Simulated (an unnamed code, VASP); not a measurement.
**One calculation of WSe2, two programs**

```xyz
3
Lattice="3.2387 0.0000 0.0000 -1.6194 2.8048 0.0000 0.0000 0.0000 21.5600" Properties=species:S:1:pos:R:3 pbc="T T T"
Se    1.6194    0.9349    7.4597
Se    1.6194    0.9349   10.8343
W     0.0000    1.8699    9.1470
```

Alike in both runs: task single point; functional HSE06; k mesh 6 × 6 × 1; occupations gaussian, width 0.04 eV; no spin polarisation.

```csv
,VASP,unnamed code
version,VASP 6.6.1,unnamed code
potentials or method,"VASP PAW PBE potentials, release 64 (Se, W_sv)","scalar-relativistic, plane waves, PAW"
plane-wave cutoff (eV),400,420
valence electrons in the cell,26,46
```

```csv
,VASP,unnamed code,unnamed code less VASP
gap on the k mesh at the Fermi level (eV),2.16,2.16,+0.001
least direct gap on the mesh (eV),2.34,2.35,+0.008
```

With one functional, cell and mesh, what is left measures potentials, basis and numerics. VASP's potentials hold 26 valence electrons a cell and the unnamed code's 46, so a difference there can come from the potentials and not from the codes. The unnamed code's warnings: xc potential rough in thin density.

Neither program's run includes spin-orbit coupling.

Time and hardware:

|  | VASP | unnamed code |
| --- | --- | --- |
| wall time | not given | 30 s |
| run on | 1 core | 2 threads |
| processor | virtual AMD Turin | Intel Xeon Platinum 8488C (Sapphire Rapids) |
| launch command | `mpirun -np 1 vasp_std > vasp.out` | `dft run input.yaml --threads 2 --pin off --max-ram 5120MiB --backend cpu --events-out ev --progress --plain --runs-dir out` |

Each run was timed once on a host shared with other jobs, which can slow it. A time includes anything else that the run computed. The unnamed code was a development build. These times show the scale of the cost.
